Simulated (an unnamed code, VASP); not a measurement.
## One calculation of TiAl3, two programs

```xyz
4
Lattice="3.8299 0.0000 0.0000 0.0000 3.8299 0.0000 0.0000 0.0000 3.8299" Properties=species:S:1:pos:R:3 pbc="T T T"
Ti    0.0000    0.0000    0.0000
Al    1.9149    1.9149    0.0000
Al    1.9149    0.0000    1.9149
Al    0.0000    1.9149    1.9149
```

Change from the starting cell: strain -0.030 along x and y, -0.030 along z, atoms carried along.

Alike in both runs: task single point; functional PBEsol; k mesh 12 × 12 × 12; occupations gaussian, width 0.15 eV; no spin polarisation.

```csv
,VASP,unnamed code
version,VASP 6.6.1,unnamed code
potentials or method,"VASP PAW PBE potentials, release 64 (Ti_sv, Al)","scalar-relativistic, plane waves, PAW"
plane-wave cutoff (eV),520,420
valence electrons in the cell,21,21
```

|  | VASP | unnamed code | unnamed code less VASP |
| --- | --- | --- | --- |
| gap on the k mesh at the Fermi level (eV) | none | none | - |
| pressure (GPa) | 12.5 | 12.3 | -0.15 |

VASP's potentials were made for PBE, not for PBEsol. A gap of «none» marks a metal or a gap that the smearing closes.

Run times:

- unnamed code: 1.6 s of wall time on 2 threads of an Arm Neoverse V2, started by `dft run input.yaml --threads 2 --pin off --max-ram 5120MiB --backend cpu --events-out ev --progress --plain --runs-dir out`.

Each time is that of a single run on a shared host, so it is rough. A run may also have computed things that aren't shown. The unnamed code was a development build. These times show the scale of the cost.
